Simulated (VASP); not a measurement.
# Pb: electric field gradients with PBEsol

The system is Pb.

```
Pb
1.0
     3.54960    0.00000    0.00000
    -1.77480    3.07404    0.00000
     0.00000    0.00000    5.59000
Pb
2
Direct
  0.33333 0.66667 0.25000
  0.66667 0.33333 0.75000
```

This cell differs from its parent crystal: equal xx and yy strain of +2 %.

| Quantity | Value |
| --- | --- |
| Program | VASP 6.6.1 |
| Task | electric field gradients |
| Functional | PBEsol |
| Potentials or basis | VASP PAW PBE potentials, release 64 (Pb_d) |
| Cutoff | 520 eV |
| k mesh | 14 × 14 × 8 |
| Occupations | fermi-dirac, width 0.08 eV |
| Spin | no spin polarisation |
| Dipole correction | no |
| Further INCAR settings | ALGO = Normal; EDIFF = 1e-08; NBANDS = 21 |

| Property | Result |
| --- | --- |
| Pressure | -0.8 GPa |
| Band gap on the k mesh | zero (bands 14 and 15 overlap by 6.94 eV) |
| Largest electric field gradient by atom | Pb -61.0 V/Å² |

Stress tensor (GPa, compression positive):
```
-1.59  0.00  0.00
 0.00 -1.59  0.00
 0.00  0.00  0.67
```

Levels at points of the mesh, in eV from the Fermi level:
```
           k point  band 12  band 13  band 14  band 15  band 16  band 17
(0.00, 0.00, 0.00)    -7.77    -4.04     5.17     5.17     7.06     7.06
(0.50, 0.00, 0.00)    -7.14    -2.74    -1.20    -0.46     1.81     1.81
(0.00, 0.00, 0.50)   -10.41     1.20     1.20     6.08     6.08     6.08
(0.50, 0.00, 0.50)    -7.56    -3.62    -3.62     3.26     3.26     3.75
```

Electric field gradients, principal values (V/Å²):
| atom | least | middle | greatest (by size) |
| --- | --- | --- | --- |
| 1 Pb | 30.494 | 30.496 | -60.990 |
| 2 Pb | 30.494 | 30.496 | -60.990 |

Wall time 100 s on 1 thread of Intel(R) Xeon(R) Platinum 8488C (Sapphire Rapids), with other jobs on the host, peak memory 0.25 GiB.

Caveat: the cell differs from its parent crystal (equal xx and yy strain of +2 %); without QUAD_EFG the Cq values of the log hold for a quadrupole moment of 1 mb, not for the nuclei; the PAW data sets were made with another functional, which shifts forces and pressure a little; spin-orbit coupling is left out, which moves the levels of the heavy elements.
